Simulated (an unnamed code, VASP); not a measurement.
# WSeS: VASP beside the unnamed code

```xyz
3
Lattice="3.1573 0.0000 0.0000 -1.5787 2.7343 0.0000 0.0000 0.0000 24.5200" Properties=species:S:1:pos:R:3 pbc="T T T"
S     0.0000    0.0000   13.6308
W     0.0000    1.8229   15.1776
Se    0.0000    0.0000   16.9013
```

Alike in both runs: task single point; functional PBEsol; dispersion D4; k mesh 12 × 12 × 1; occupations gaussian, width 0.04 eV; no spin polarisation.

|  | VASP | unnamed code |
| --- | --- | --- |
| version | VASP 6.6.1 | unnamed code |
| potentials or method | VASP PAW PBE potentials, release 64 (S, W_sv, Se), cutoff 400 eV | scalar-relativistic, plane waves, PAW |
| valence electrons in the cell | 26 | 36 |

|  | VASP | unnamed code | unnamed code less VASP |
| --- | --- | --- | --- |
| gap on the k mesh at the Fermi level (eV) | 1.75 | 1.75 | -0.001 |
| least direct gap on the mesh (eV) | 2.06 | 2.06 | +0.001 |
| rms of the force components (eV/Å) | 0.033 | 0.028 | -0.0054 |

VASP's potentials were made for PBE, not for PBEsol, and the unnamed code warns of the same on its side. Atom by atom the forces differ by 0.026 eV/Å (rms over components). VASP's potentials hold 26 valence electrons a cell and the unnamed code's 36, so a difference there can come from the potentials and not from the codes. The unnamed code's warnings: xc potential rough in thin density.

Neither program's run includes spin-orbit coupling.

Cost of the runs:

- unnamed code: 7.1 s of wall time on 2 threads of an Intel Xeon Platinum 8259CL (Skylake/Cascade Lake), started by `dft run input.yaml --threads 2 --pin off --max-ram 5120MiB --backend cpu --events-out ev --progress --plain --runs-dir out`.

Each time is that of a single run on a shared host, so it is rough. A run may also have computed things that aren't shown. The unnamed code was a development build.
